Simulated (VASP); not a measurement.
# TaAl2O5 (P4/mmm) in VASP: further runs

TaAl2O5 is run at these levels: PBE; tasks: single point.

Program: VASP 6.6.1. These are calculated values, not measurements. Logs are shortened: lines on timing, memory, paths and dates and some standing lists are left out, and cuts for length are marked.

## (1) The cell of the first run

Symmetry: P4/mmm, No. 123, tetragonal system. Conventional cell: a = 5.082 Å, b = 5.082 Å, c = 4.411 Å, α = 90.00°, β = 90.00°, γ = 90.00°. Ta (site symmetry 4/mmm) has 6 O at 1.98 to 2.21 Å within 2.6 Å. Within 2.6 Å of Al (site symmetry 4mm) lie 4 O at 1.94 Å and 2 Al at 2.16 to 2.25 Å. O (site symmetry m2m) has 2 Al at 1.94 Å and 1 Ta at 1.98 Å and 2 O at 2.28 Å within 2.6 Å. O (site symmetry 4/mmm) has 2 Ta at 2.21 Å and 8 O at 2.97 Å within 3.0 Å.

The cell was generated, and may not be a known phase.

## (2) Single point, PBE

Contents of INCAR:

```
SYSTEM = TaAl2O5
ALGO     = Normal         ! electronic algorithm
EDIFF    = 1E-6           ! SCF threshold, eV
ENCUT    = 600            ! plane-wave cutoff, eV
GGA      = PE             ! functional
GGA_COMPAT= .False.      
ISIF     = 2              ! what is computed and relaxed
ISMEAR   = 0              ! smearing method
LASPH    = .True.         ! aspherical terms in the spheres
LCHARG   = .False.        ! write CHGCAR
LREAL    = .False.        ! projectors in reciprocal space
LWAVE    = .False.        ! write WAVECAR
NBANDS   = 34             ! bands
NELM     = 120            ! most SCF steps
PREC     = Accurate       ! precision mode
SIGMA    = 0.15           ! smearing width, eV
```

Contents of KPOINTS:

```
k-points
0
Gamma
  3 3 3
  0 0 0
```

Contents of POSCAR:

```
TaAl2O5
1.0
    5.0824829494      0.0000000000      0.0000000000
    0.0000000000      5.0824829494      0.0000000000
    0.0000000000      0.0000000000      4.4105667826
Ta Al O
1 2 5
Direct
    0.0000000000      0.0000000000      0.0000000000
    0.5000000000      0.5000000000      0.2446489724
    0.5000000000      0.5000000000      0.7553510276
    0.2758991132      0.2758991132      0.0000000000
    0.7241008868      0.7241008868      0.0000000000
    0.7241008868      0.2758991132      0.0000000000
    0.2758991132      0.7241008868      0.0000000000
    0.0000000000      0.0000000000      0.5000000000
```

Potentials or basis: VASP PAW PBE potentials, release 64 (Ta_pv, Al, O).

Run with:

```sh
$ cat potpaw_PBE.64/Ta_pv/POTCAR potpaw_PBE.64/Al/POTCAR potpaw_PBE.64/O/POTCAR > POTCAR
$ mpirun -np 1 vasp_std > vasp.out
```

OUTCAR:

```text
SYSTEM = TaAl2O5
   EDIFF = 1E-6
   ENCUT = 600
   GGA = PE
   ISIF = 2
   ISMEAR = 0
   LASPH = .True.
   LREAL = .False.
   NELM = 120
   PREC = Accurate

 ion  position               nearest neighbor table
   1  0.000  0.000  0.000-   4 1.98   5 1.98   6 1.98   7 1.98   8 2.21   8 2.21
   2  0.500  0.500  0.245-   4 1.94   5 1.94   6 1.94   7 1.94   3 2.16   3 2.25
   3  0.500  0.500  0.755-   4 1.94   5 1.94   6 1.94   7 1.94   2 2.16   2 2.25
   4  0.276  0.276  0.000-   2 1.94   3 1.94   1 1.98
   5  0.724  0.724  0.000-   2 1.94   3 1.94   1 1.98
   6  0.724  0.276  0.000-   2 1.94   3 1.94   1 1.98
   7  0.276  0.724  0.000-   2 1.94   3 1.94   1 1.98
   8  0.000  0.000  0.500-   1 2.21   1 2.21

  LATTYP: Found a simple tetragonal cell.
 ALAT       =     5.0824829494
 C/A-ratio  =     0.8677976545

  Lattice vectors:

 A1 = (   5.0824829494,   0.0000000000,   0.0000000000)
 A2 = (   0.0000000000,   5.0824829494,   0.0000000000)
 A3 = (   0.0000000000,   0.0000000000,   4.4105667826)

Analysis of symmetry for initial positions (statically):
=====================================================================
 Subroutine PRICEL returns:
 Original cell was already a primitive cell.

 Routine SETGRP: Setting up the symmetry group for a
 simple tetragonal supercell.

 Subroutine GETGRP returns: Found 16 space group operations
 (whereof 16 operations were pure point group operations)
 out of a pool of 16 trial point group operations.

The static configuration has the point symmetry D_4h.

Analysis of symmetry for dynamics (positions and initial velocities):
=====================================================================
 Subroutine PRICEL returns:
 Original cell was already a primitive cell.

 Routine SETGRP: Setting up the symmetry group for a
 simple tetragonal supercell.

 Subroutine GETGRP returns: Found 16 space group operations
 (whereof 16 operations were pure point group operations)
 out of a pool of 16 trial point group operations.

The dynamic configuration has the point symmetry D_4h.

 Subroutine INISYM returns: Found 16 space group operations
 (whereof 16 operations are pure point group operations),
 and found     1 'primitive' translations

----------------------------------------------------------------------------------------

                                     Primitive cell

  volume of cell :     113.9321

  direct lattice vectors                    reciprocal lattice vectors
     5.082482949  0.000000000  0.000000000     0.196754226  0.000000000  0.000000000
     0.000000000  5.082482949  0.000000000     0.000000000  0.196754226  0.000000000
     0.000000000  0.000000000  4.410566783     0.000000000  0.000000000  0.226728230

  length of vectors
     5.082482949  5.082482949  4.410566783     0.196754226  0.196754226  0.226728230

  position of ions in fractional coordinates (direct lattice)
     0.000000000  0.000000000  0.000000000
     0.500000000  0.500000000  0.244648972
     0.500000000  0.500000000  0.755351028
     0.275899113  0.275899113  0.000000000
     0.724100887  0.724100887  0.000000000
     0.724100887  0.275899113  0.000000000
     0.275899113  0.724100887  0.000000000
     0.000000000  0.000000000  0.500000000

  ion indices of the primitive-cell ions
   primitive index   ion index
                 1           1
                 2           2
                 3           3
                 4           4
                 5           5
                 6           6
                 7           7
                 8           8

----------------------------------------------------------------------------------------

 KPOINTS: k-points

Automatic generation of k-mesh.
 Grid dimensions read from file:
 generate k-points for:    3    3    3

 Generating k-lattice:

  Cartesian coordinates                     Fractional coordinates (reciprocal lattice)
     0.065584742  0.000000000  0.000000000     0.333333333  0.000000000  0.000000000
     0.000000000  0.065584742  0.000000000     0.000000000  0.333333333  0.000000000
     0.000000000  0.000000000  0.075576077     0.000000000  0.000000000  0.333333333

  Length of vectors
     0.065584742  0.065584742  0.075576077

  Shift w.r.t. Gamma in fractional coordinates (k-lattice)
     0.000000000  0.000000000  0.000000000

 Subroutine IBZKPT returns following result:
 ===========================================

 Found      6 irreducible k-points:

 Following reciprocal coordinates:
            Coordinates               Weight
  0.000000  0.000000  0.000000      1.000000
  0.333333  0.000000  0.000000      4.000000
  0.333333  0.333333  0.000000      4.000000
  0.000000  0.000000  0.333333      2.000000
  0.333333  0.000000  0.333333      8.000000
  0.333333  0.333333  0.333333      8.000000
   k-points           NKPTS =      6   k-points in BZ     NKDIM =      6   number of bands    NBANDS=     34
   number of dos      NEDOS =    301   number of ions     NIONS =      8
[... 41 lines left out ...]
   GGA     = PE    functional components
   LHFCALC =     F    Hartree Fock is set to
   AEXX    =    0.0000 exact exchange contribution
   IVDW    =     0    specifies the selected vdW correction
   LEPSILON=     F    determine dielectric tensor
   LRPA    =     F    only Hartree local field effects (RPA)
 non-spin polarized calculation
 Gauss-broadening in eV      SIGMA  =   0.15
  energy-cutoff  :      600.00
  volume of cell :      113.93
 maximum number of plane-waves:      3829
 NGX is ok and might be reduce to    42

 number of electron      46.9999981 magnetization

 Free energy of the ion-electron system (eV)
  ---------------------------------------------------
  ext. energy  EPLUGINS =         0.00000000
  ---------------------------------------------------
  free energy    TOTEN  =       -58.55759524 eV

  energy without entropy =      -58.52135056  energy(sigma->0) =      -58.53947290

 E-fermi :   1.7229     XC(G=0):  -9.3772

 val. band max:        1.5751069777   @ k =   0.3333   0.0000   0.0000
 cond. band min:       1.8087465682   @ k =   0.3333   0.0000   0.3333
 fundamental gap:      0.2336395905
 Fermi energy:         1.7229255402

 k-point     1 :       0.0000    0.0000    0.0000
  band No.  band energies     occupation
      1     -33.0806      2.00000
      2     -33.0806      2.00000
      3     -32.9470      2.00000
      4     -17.4652      2.00000
      5     -15.5711      2.00000
      6     -15.5711      2.00000
[... 26 lines left out ...]
     33      10.5025      0.00000
     34      10.7012      0.00000

 k-point     2 :       0.3333    0.0000    0.0000
  band No.  band energies     occupation
      1     -33.0819      2.00000
      2     -33.0801      2.00000
      3     -32.9470      2.00000
      4     -17.1444      2.00000
      5     -16.0437      2.00000
      6     -15.9470      2.00000
[... 26 lines left out ...]
     33      10.8576      0.00000
     34      10.8793      0.00000

 k-point     3 :       0.3333    0.3333    0.0000
  band No.  band energies     occupation
      1     -33.0815      2.00000
      2     -33.0814      2.00000
      3     -32.9470      2.00000
      4     -17.1626      2.00000
      5     -16.0900      2.00000
      6     -15.6202      2.00000
[... 26 lines left out ...]
     33      11.5797      0.00000
     34      11.9962      0.00000

 k-point     4 :       0.0000    0.0000    0.3333
  band No.  band energies     occupation
      1     -33.0801      2.00000
      2     -33.0801      2.00000
      3     -32.9612      2.00000
      4     -17.4403      2.00000
      5     -15.5633      2.00000
      6     -15.5633      2.00000
[... 26 lines left out ...]
     33      11.0277      0.00000
     34      11.4627      0.00000

 k-point     5 :       0.3333    0.0000    0.3333
  band No.  band energies     occupation
      1     -33.0814      2.00000
      2     -33.0797      2.00000
      3     -32.9611      2.00000
      4     -17.1216      2.00000
      5     -16.0281      2.00000
      6     -15.9404      2.00000
[... 26 lines left out ...]
     33      10.7857      0.00000
     34      11.3387      0.00000

 k-point     6 :       0.3333    0.3333    0.3333
  band No.  band energies     occupation
      1     -33.0810      2.00000
      2     -33.0810      2.00000
      3     -32.9611      2.00000
      4     -17.1430      2.00000
      5     -16.0751      2.00000
      6     -15.6116      2.00000
[... 26 lines left out ...]
     33      12.0150      0.00000
     34      12.1481      0.00000

------------------------ aborting loop because EDIFF is reached ----------------------------------------

  FORCE on cell =-STRESS in cart. coord.  units (eV):
  Direction    XX          YY          ZZ          XY          YZ          ZX
  --------------------------------------------------------------------------------------
  -------------------------------------------------------------------------------------
  Total        0.0536025      0.0536025      0.3205132      0.0000000      0.0000000     -0.0000000
  in kB        0.7537889      0.7537889      4.5072361      0.0000000      0.0000000     -0.0000000
  external PRESSURE =       2.0049379 kB  Pullay stress =       0.0000000 kB

 VOLUME and BASIS-vectors are now :
 -----------------------------------------------------------------------------
  energy-cutoff  :      600.00
  volume of cell :      113.93
      direct lattice vectors                 reciprocal lattice vectors
     5.082482949  0.000000000  0.000000000     0.196754226  0.000000000  0.000000000
     0.000000000  5.082482949  0.000000000     0.000000000  0.196754226  0.000000000
     0.000000000  0.000000000  4.410566783     0.000000000  0.000000000  0.226728230

 POSITION                                       TOTAL-FORCE (eV/Angst)
 -----------------------------------------------------------------------------------
      0.00000      0.00000      0.00000         0.000000      0.000000      0.000000
      2.54124      2.54124      1.07904         0.000000     -0.000000     -0.032136
      2.54124      2.54124      3.33153         0.000000      0.000000      0.032136
      1.40225      1.40225      0.00000         0.019678      0.019678      0.000000
      3.68023      3.68023      0.00000        -0.019678     -0.019678     -0.000000
      3.68023      1.40225      0.00000        -0.019678      0.019678      0.000000
      1.40225      3.68023      0.00000         0.019678     -0.019678     -0.000000
      0.00000      0.00000      2.20528         0.000000      0.000000      0.000000
 -----------------------------------------------------------------------------------
    total drift:                                0.000000      0.000000      0.000000

  FREE ENERGIE OF THE ION-ELECTRON SYSTEM (eV)
  ---------------------------------------------------
  free  energy   TOTEN  =       -58.5575952351 eV

  energy  without entropy=      -58.5213505594  energy(sigma->0) =      -58.53947290
```

Wall time 40 s (1 thread of Intel Xeon (Emerald Rapids), shared host); peak memory 0.25 GiB.

Results:

```
Free energy            : -58.5576 eV
Pressure               : 0.2 GPa
Largest force          : 0.032 eV/Å
Band gap on the k mesh : zero (an odd number of electrons rules out a gap without spin polarisation)
```

Forces in eV/Å, atoms in the order of the input:
```
Ta   0.000  0.000  0.000
Al   0.000  0.000 -0.032
Al   0.000  0.000  0.032
O    0.020  0.020  0.000
O   -0.020 -0.020  0.000
O   -0.020  0.020  0.000
O    0.020 -0.020  0.000
O    0.000  0.000  0.000
```

Caveat: the k points lie up to 0.47 Å⁻¹ apart, too coarse for converged energies and pressures of a metal; spin-orbit coupling is left out, which moves the levels of the heavy elements; an odd number of electrons without spin polarisation forces a metal; a magnetic or distorted state may lie lower.

## (3) Single point, PBE

This run uses another cell than the first one, of 13.05 Å³/atom.

Contents of INCAR:

```
SYSTEM = TaAl2O5
PREC     = Accurate       ! precision mode
ENCUT    = 600            ! plane-wave cutoff, eV
EDIFF    = 1E-6           ! SCF threshold, eV
ISMEAR   = 0              ! smearing method
SIGMA    = 0.15           ! smearing width, eV
LREAL    = .False.        ! projectors in reciprocal space
LASPH    = .True.         ! aspherical terms in the spheres
NELM     = 120            ! most SCF steps
ALGO     = Normal         ! electronic algorithm
ISIF     = 2              ! what is computed and relaxed
LWAVE    = .False.        ! write WAVECAR
LCHARG   = .False.        ! write CHGCAR
GGA      = PE             ! functional
NBANDS   = 34             ! bands
GGA_COMPAT= .False.
```

Contents of KPOINTS:

```
Automatic mesh
0
Gamma
  4 4 2
  0 0 0
```

Contents of POSCAR:

```
TaAl2O5
1.0
    3.5730600384      0.0000000000      0.0000000000
    0.0000000000      3.5730600384      0.0000000000
    0.0000000000      0.0000000000      8.1793440221
Ta Al O
1 2 5
Direct
    0.0000000000      0.0000000000      0.5000000000
    0.0000000000      0.0000000000      0.0000000000
    0.5000000000      0.5000000000      0.5000000000
    0.0000000000      0.5000000000      0.3620108186
    0.5000000000      0.0000000000      0.6379891814
    0.5000000000      0.0000000000      0.3620108186
    0.0000000000      0.5000000000      0.6379891814
    0.5000000000      0.5000000000      0.0000000000
```

Potentials or basis: VASP PAW PBE potentials, release 64 (Ta_pv, Al, O).

Run with:

```sh
$ cat potpaw_PBE.64/Ta_pv/POTCAR potpaw_PBE.64/Al/POTCAR potpaw_PBE.64/O/POTCAR > POTCAR
$ mpirun -np 1 vasp_std > vasp.out
```

It took 64 s on 1 thread of Intel Xeon 8481C, shared host; peak memory 0.26 GiB.

It converged, with:

```
Free energy            : -54.1427 eV
Pressure               : 0.5 GPa
Largest force          : 0.024 eV/Å
Band gap on the k mesh : zero (an odd number of electrons rules out a gap without spin polarisation)
```

Forces on the atoms (eV/Å):
```
Ta   0.000  0.000  0.000
Al   0.000  0.000  0.000
Al   0.000  0.000  0.000
O    0.000  0.000 -0.024
O    0.000  0.000  0.024
O    0.000  0.000 -0.024
O    0.000  0.000  0.024
O    0.000  0.000  0.000
```

Levels at points of the mesh, in eV from the Fermi level:
| k point | band 20 | band 21 | band 22 | band 23 | band 24 | band 25 | band 26 | band 27 |
| --- | --- | --- | --- | --- | --- | --- | --- | --- |
| (0.00, 0.00, 0.00) | -2.60 | -2.13 | -2.13 | -1.60 | -1.54 | -1.27 | 1.36 | 2.65 |
| (0.50, 0.00, 0.00) | -2.86 | -2.21 | -1.85 | -1.10 | 0.45 | 1.21 | 1.60 | 2.74 |
| (0.50, 0.50, 0.00) | -2.55 | -2.16 | -1.61 | -1.37 | -1.04 | -0.07 | 0.91 | 3.36 |
| (0.00, 0.00, 0.50) | -2.13 | -2.13 | -1.80 | -1.75 | -1.60 | -1.54 | 1.39 | 2.39 |
| (0.50, 0.00, 0.50) | -2.76 | -2.03 | -1.84 | -1.23 | 0.47 | 1.21 | 1.63 | 2.79 |
| (0.50, 0.50, 0.50) | -2.52 | -2.16 | -1.61 | -1.20 | -1.10 | -0.31 | 0.99 | 3.37 |

Caveat: the k points lie up to 0.44 Å⁻¹ apart, too coarse for converged energies and pressures of a metal; spin-orbit coupling is left out, which moves the levels of the heavy elements; an odd number of electrons without spin polarisation forces a metal; a magnetic or distorted state may lie lower.

## (4) Single point, PBE

This run uses another cell than the first one, of 14.62 Å³/atom.

Contents of INCAR:

```
ALGO     = Normal         # electronic algorithm
EDIFF    = 1E-6           # SCF threshold, eV
ENCUT    = 600            # plane-wave cutoff, eV
GGA      = PE             # functional
GGA_COMPAT= F            
ISIF     = 2              # what is computed and relaxed
ISMEAR   = 0              # smearing method
LASPH    = T              # aspherical terms in the spheres
LCHARG   = T              # write CHGCAR
LELF     = T              # ELF
LREAL    = F              # projectors in reciprocal space
LVHAR    = T            
LWAVE    = F              # write WAVECAR
NBANDS   = 34             # bands
NELM     = 120            # most SCF steps
PREC     = Accurate       # precision mode
SIGMA    = 0.15           # smearing width, eV
```

Contents of KPOINTS:

```
k-points
0
Gamma
  3 3 2
```

Contents of POSCAR:

```
TaAl2O5
1.0
    4.8955604828      0.0000000000      0.0000000000
    0.0000000000      4.8955604828      0.0000000000
    0.0000000000      0.0000000000      4.8812308307
Ta Al O
1 2 5
Direct
    0.0000000000      0.0000000000      0.5000000000
    0.5000000000      0.5000000000      0.5000000000
    0.0000000000      0.0000000000      0.0000000000
    0.1403892275      0.5000000000      0.5000000000
    0.8596107725      0.5000000000      0.5000000000
    0.5000000000      0.1403892275      0.5000000000
    0.5000000000      0.8596107725      0.5000000000
    0.5000000000      0.5000000000      0.0000000000
```

Run with:

```sh
$ cat potpaw_PBE.64/Ta_pv/POTCAR potpaw_PBE.64/Al/POTCAR potpaw_PBE.64/O/POTCAR > POTCAR
$ mpirun -np 1 vasp_std > vasp.out
```

Run time: 40 s. Hardware: 1 thread of Intel Xeon (Emerald Rapids), shared host; peak memory 0.25 GiB.

The run converged. Its results:

| Property | Result |
| --- | --- |
| Free energy | -42.4075 eV |
| Pressure | 0.1 GPa |
| Largest force | 0.221 eV/Å |
| Band gap on the k mesh | zero (an odd number of electrons rules out a gap without spin polarisation) |

Forces on the atoms (eV/Å):
```
Ta   0.000  0.000  0.000
Al   0.000  0.000  0.000
Al   0.000  0.000  0.000
O    0.221  0.000  0.000
O   -0.221  0.000  0.000
O    0.000  0.221  0.000
O    0.000 -0.221  0.000
O    0.000  0.000  0.000
```

Stress tensor (GPa, compression positive):
```
 0.33  0.00  0.00
 0.00  0.33  0.00
 0.00  0.00 -0.32
```

Levels at points of the mesh, in eV from the Fermi level:
```tsv
k point	band 20	band 21	band 22	band 23	band 24	band 25	band 26	band 27	band 28	band 29
(0.00, 0.00, 0.00)	-1.04	-0.64	-0.64	-0.05	-0.05	0.77	1.00	2.33	2.63	2.88
(0.00, 0.00, 0.50)	-1.51	-1.04	-0.62	-0.62	-0.03	-0.03	0.83	1.17	2.65	2.88
```

Caveat: the k points lie up to 0.64 Å⁻¹ apart, too coarse for converged energies and pressures of a metal; spin-orbit coupling is left out, which moves the levels of the heavy elements; an odd number of electrons without spin polarisation forces a metal; a magnetic or distorted state may lie lower.

## (5) The runs side by side

```csv
cell,k mesh,gap on the mesh (eV),pressure (GPa),largest force (eV/Å)
"a = 5.082, b = 5.082, c = 4.411 Å, 8 atoms, atomic positions A",3 × 3 × 3,none,0.2,0.03
"a = 3.573, b = 3.573, c = 8.179 Å, 8 atoms, atomic positions B",4 × 4 × 2,none,0.5,0.02
"a = 4.896, b = 4.896, c = 4.881 Å, 8 atoms, atomic positions C",3 × 3 × 2,none,0.1,0.22
```

Alike in all rows: task single point; level PBE; potentials or basis VASP PAW PBE potentials, release 64 (Ta_pv, Al, O); no spin polarisation; cutoff (eV) 600; smearing gaussian 0.15 eV.

Caveats: all runs use coarse meshes; spin-orbit coupling is left out, which moves the levels of the heavy elements; an odd number of electrons without spin polarisation forces a metal; a magnetic or distorted state may lie lower.

Absolute energies hang on the potentials; compare differences alone.

The gap in the log of VASP goes by the Fermi energy; the results here count the filled bands.